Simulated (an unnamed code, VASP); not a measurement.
## CuO in VASP and in the unnamed code

File INCAR:

```
SYSTEM = CuO
PREC = Accurate ; ENCUT = 600
EDIFF = 1E-6 ; ISMEAR = 0
SIGMA = 0.05 ; LREAL = .FALSE.
LASPH = .TRUE. ; NELM = 200
ALGO = Normal ; ISIF = 2
LWAVE = .FALSE. ; LCHARG = .TRUE.
ISPIN = 2 ; MAGMOM = 1 -1 0 0
LORBIT = 11 ; LMAXMIX = 4
LDAU = .TRUE. ; LDAUTYPE = 2
LDAUL = 2 -1 ; LDAUU = 4 0
LDAUJ = 0 0 ; LDAUPRINT = 1
GGA = PE ; LELF = .TRUE.
LVHAR = .TRUE. ; NBANDS = 29
GGA_COMPAT = .FALSE.
```

File KPOINTS:

```
Automatic mesh
0
G
  5 5 3
  0 0 0
```

Contents of POSCAR:

```
CuO
1.0
    2.0872091954     -2.0760605474      0.1652846558
    2.0872091954      2.0760605474      0.1652846558
   -0.4124906771      0.0000000000      5.2015957445
Cu O
2 2
Direct
    0.0000000000      0.5000000000      0.0000000000
    0.5000000000      0.0000000000      0.5000000000
    0.5000352668      0.4999647332      0.2500000000
    0.4999647332      0.5000352668      0.7500000000
```

Input for the unnamed code:

```yaml
crystal:
  lattice:
    - [2.0872091954, -2.0760605474, 0.1652846558]
    - [2.0872091954, 2.0760605474, 0.1652846558]
    - [-0.4124906771, 0.0, 5.2015957445]
  atoms:
    - { symbol: Cu, position: [0.0, 0.5, 0.0], spin: 1.0 }
    - { symbol: Cu, position: [0.5, 0.0, 0.5], spin: -1.0 }
    - { symbol: O, position: [0.5000352668, 0.4999647332, 0.25] }
    - { symbol: O, position: [0.4999647332, 0.5000352668, 0.75] }
basis:
  ecutwfc: 420
  ecutrho_ratio: 4
kpoints:
  mp_grid: { grid: [5, 5, 3] }
hamiltonian:
  xc: pbe
  hubbard: { sites: [{ species: Cu, l: d, u_eff: 4.0 }] }
scf:
  occupations: { method: gaussian, width: 0.05 }
output:
  forces: true
  stress: true
  eigenvalues: true
  populations: true
  hubbard: { sites: [{ species: Cu, l: d }] }
magnetization:
  spin_polarized: true
```

Alike in both runs: task single point; functional PBE; k mesh 5 × 5 × 3; occupations gaussian, width 0.05 eV; collinear spin; Hubbard terms Cu d U = 4.0 eV.

|  | VASP | unnamed code |
| --- | --- | --- |
| version | VASP 6.6.1 | unnamed code |
| potentials or method | VASP PAW PBE potentials, release 64 (Cu, O) | scalar-relativistic, plane waves, PAW |
| plane-wave cutoff (eV) | 600 | 420 |
| valence electrons in the cell | 34 | 50 |

```csv
,VASP,unnamed code,unnamed code less VASP
gap on the k mesh at the Fermi level (eV),0.57,0.28,-0.287
least direct gap on the mesh (eV),0.83,0.51,-0.316
pressure (GPa),-3.2,-0.4,+2.84
"traceless stress, the component that is largest in VASP (GPa)",-0.07,0.39,+0.462
net moment per atom (μB),0.00,0.00,0.000
size of the moment on the site where the two differ most (μB),0.58,0.54,-0.032
```

Site moments also hang on the region over which each program counts them. The programs project onto different local orbitals, so the same U acts differently, and such runs can settle in different states. VASP's potentials hold 34 valence electrons a cell and the unnamed code's 50, so a difference there can come from the potentials and not from the codes.

The k mesh is coarse, so the values compare programs but aren't converged.

Cost of the runs:

|  | VASP | unnamed code |
| --- | --- | --- |
| wall time | not given | 8.6 s |
| run on | 1 core | 2 threads |
| processor | virtual AMD Turin | Arm Neoverse V1 |
| launch command | `mpirun -np 1 vasp_std > vasp.out` | `dft run input.yaml --threads 2 --pin off --max-ram 5120MiB --backend cpu --events-out ev --progress --plain --runs-dir out` |

Each time is that of a single run on a host shared with other jobs, which can slow it. A run may also have computed things that aren't shown. The unnamed code was a development build.
